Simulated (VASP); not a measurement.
Al24H2O37: single point with LDA

The system is Al24H2O37, a slab with vacuum.

```
Al O H
1.0
     9.51800    0.00000    0.00000
    -4.75900    8.24283    0.00000
     0.00000    0.00000   21.50635
Al O H
24 37 2
Direct
  0.00000 0.00000 0.21692
  0.33634 0.16421 0.30029
  0.99421 0.99712 0.35098
  0.33333 0.16667 0.11625
  0.16667 0.33333 0.19418
  0.16551 0.33740 0.31613
  0.00000 0.50000 0.21692
  0.33420 0.66533 0.30570
  0.99737 0.50081 0.36395
  0.33333 0.66667 0.11625
  0.16667 0.83333 0.19418
  0.16572 0.83317 0.31809
  0.50000 0.00000 0.21692
  0.83195 0.16811 0.30595
  0.50052 0.00066 0.36402
  0.83333 0.16667 0.11625
  0.66667 0.33333 0.19418
  0.66347 0.33573 0.31741
  0.50000 0.50000 0.21692
  0.82628 0.66328 0.30533
  0.51531 0.51739 0.39217
  0.83333 0.66667 0.11625
  0.66667 0.83333 0.19418
  0.66154 0.82813 0.31738
  0.15312 0.00000 0.15521
  0.00000 0.15312 0.15521
  0.34688 0.34688 0.15521
  0.49121 0.17411 0.35789
  0.33114 0.32821 0.36272
  0.18108 0.01194 0.35735
  0.00980 0.33405 0.25791
  0.16602 0.17642 0.25928
  0.32022 0.48450 0.25820
  0.15312 0.50000 0.15521
  0.00000 0.65312 0.15521
  0.34688 0.84688 0.15521
  0.49208 0.66886 0.35686
  0.32467 0.82097 0.35896
  0.17758 0.50521 0.35891
  0.00979 0.83764 0.26014
  0.16434 0.67696 0.25843
  0.32171 0.98670 0.25706
  0.65312 0.00000 0.15521
  0.50000 0.15312 0.15521
  0.84688 0.34688 0.15521
  0.99870 0.17801 0.35875
  0.82183 0.32029 0.35917
  0.67978 0.00415 0.35884
  0.50929 0.33194 0.25666
  0.66427 0.17614 0.25842
  0.82257 0.48872 0.25798
  0.65312 0.50000 0.15521
  0.50000 0.65312 0.15521
  0.84688 0.84688 0.15521
  0.99315 0.67639 0.35927
  0.82001 0.81649 0.35924
  0.67297 0.50484 0.35657
  0.51147 0.83533 0.25798
  0.66676 0.68016 0.25570
  0.82881 0.99153 0.26055
  0.48801 0.48590 0.47160
  0.58198 0.51887 0.49750
  0.28845 0.25381 0.39799
```

| Item | Value |
| --- | --- |
| Program | VASP 6.6.1 |
| Task | single point |
| Functional | LDA |
| Potentials or basis | VASP PAW LDA potentials, release 64 (Al, O, H) |
| Cutoff | 520 eV |
| k mesh | 1 × 1 × 1 |
| Occupations | gaussian, width 0.03 eV |
| Spin | no spin polarisation |
| Dipole correction | no |
| Further INCAR settings | LREAL = Auto; ALGO = Normal; EDIFF = 1e-06; NBANDS = 185; NELMDL = -8 |

```
Largest force : 6.978 eV/Å
```

Forces in eV/Å, atoms in the order of the input:
```
Al  -0.063  0.010 -2.872
Al   0.010  0.032  0.076
Al  -0.011  0.002  0.036
Al   0.055  0.038  6.936
Al  -0.075  0.195 -0.702
Al   0.048  0.040  0.062
Al  -0.082  0.055 -2.238
Al   0.018 -0.015  0.124
Al   0.011 -0.005 -0.051
Al   0.015 -0.003  6.978
Al   0.154 -0.097 -0.562
Al   0.012 -0.016  0.051
Al   0.122 -0.057 -2.378
Al  -0.004 -0.001  0.103
Al  -0.003 -0.006 -0.059
Al  -0.016  0.038  6.973
Al  -0.005  0.001 -0.494
Al  -0.016  0.008  0.057
Al  -0.047  0.155 -1.770
Al  -0.016 -0.010  0.112
Al  -0.090 -0.079  0.054
Al  -0.066 -0.032  6.963
Al   0.026 -0.273 -0.513
Al   0.003 -0.014  0.067
O    1.822  0.491 -0.897
O   -1.322  1.360 -0.905
O   -0.549 -1.993 -1.057
O    0.033 -0.029 -0.383
O   -0.017  0.309 -0.552
O   -0.053  0.021 -0.413
O    0.108  0.037  0.040
O   -0.080  0.040  0.041
O   -0.055 -0.116  0.002
O    1.866  0.509 -1.035
O   -1.401  1.472 -0.945
O   -0.507 -1.919 -1.077
O    0.045 -0.013 -0.269
O   -0.009  0.053 -0.409
O   -0.059 -0.021 -0.409
O    0.082  0.060  0.059
O   -0.084  0.078  0.030
O   -0.034 -0.090  0.030
O    1.989  0.513 -0.939
O   -1.411  1.330 -1.101
O   -0.491 -1.932 -1.059
O    0.046 -0.039 -0.445
O    0.014  0.048 -0.412
O   -0.043 -0.014 -0.415
O    0.126  0.005  0.001
O   -0.084  0.072  0.036
O   -0.021 -0.112  0.028
O    1.937  0.521 -1.125
O   -1.503  1.360 -1.140
O   -0.447 -1.764 -1.017
O    0.048 -0.026 -0.413
O    0.004  0.046 -0.453
O   -0.028  0.008 -0.254
O    0.105  0.038  0.029
O   -0.086  0.097  0.003
O    0.011 -0.088  0.049
O   -0.161 -0.021 -0.715
H    0.215  0.051  0.208
H    0.012 -0.306  0.334
```

Levels at points of the mesh, in eV from the Fermi level:
| k point | band 144 | band 145 | band 146 | band 147 | band 148 | band 149 | band 150 | band 151 | band 152 | band 153 |
| --- | --- | --- | --- | --- | --- | --- | --- | --- | --- | --- |
| (0.00, 0.00, 0.00) | -0.61 | -0.54 | -0.50 | -0.23 | -0.23 | 0.27 | 0.67 | 0.69 | 0.71 | 4.00 |

It took 16 min on 1 thread of Oxide Virtual Turin-like Processor, on a shared host, peak memory 1 GiB.

Caveat: the k points lie up to 0.76 Å⁻¹ apart; there is no dipole correction, which matters where the two faces differ.
